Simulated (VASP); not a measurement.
Runs of VASP 6.6.1 on Si3Ru4. The structure is that of space group P6/mmm (No. 191), or close to it. The cells are those of the table. 

| cell | k mesh | gap on the mesh (eV) | pressure (GPa) | largest force (eV/Å) |
| --- | --- | --- | --- | --- |
| a = 4.566, b = 4.566, c = 5.193 Å, angles 90.0, 90.0, 120.0°, 7 atoms | 4 × 4 × 3 | none | (b) | 0.04 |
| a = 4.247, b = 4.247, c = 7.509 Å, angles 90.0, 90.0, 120.0°, 7 atoms | 4 × 4 × 3 | none | 0.1 | - |
| a = 4.822, b = 4.822, c = 4.636 Å, angles 90.0, 90.0, 120.0°, 7 atoms | 4 × 4 × 3 | none | 0.0 | 0.02 |
| a = 4.831, b = 4.831, c = 4.614 Å, angles 90.0, 90.0, 120.0°, 7 atoms | 4 × 4 × 4 | none | (a) | 0.03 |
| a = 4.267, b = 4.267, c = 7.034 Å, angles 90.0, 90.0, 120.0°, 7 atoms | 5 × 5 × 3 | none | 0.0 | 0.03 |

Alike in all rows: task single point; level PBE; potentials or basis VASP PAW PBE potentials, release 64 (Si, Ru_pv); no spin polarisation; cutoff (eV) 500; smearing gaussian 0.2 eV.

**Question.** Estimate the missing entries.

**Answer.** (a) 0.2; (b) -0.2.

Caveats: some runs use coarse meshes.

A k mesh can miss the band edges, and the runs leave out spin-orbit coupling on Ru.

A gap of «none» marks levels without a gap at the run's occupations.

Run times: 5 timed runs behind this (PBE single point; inputs of 7 atoms) took 29 to 53 s of wall time each (median 34 s), on one MPI rank of Intel Xeon Platinum 8259CL (Skylake/Cascade Lake). Launch command: `mpirun -np 1 vasp_std > vasp.out`. The hosts were shared with other jobs, which can slow a run.
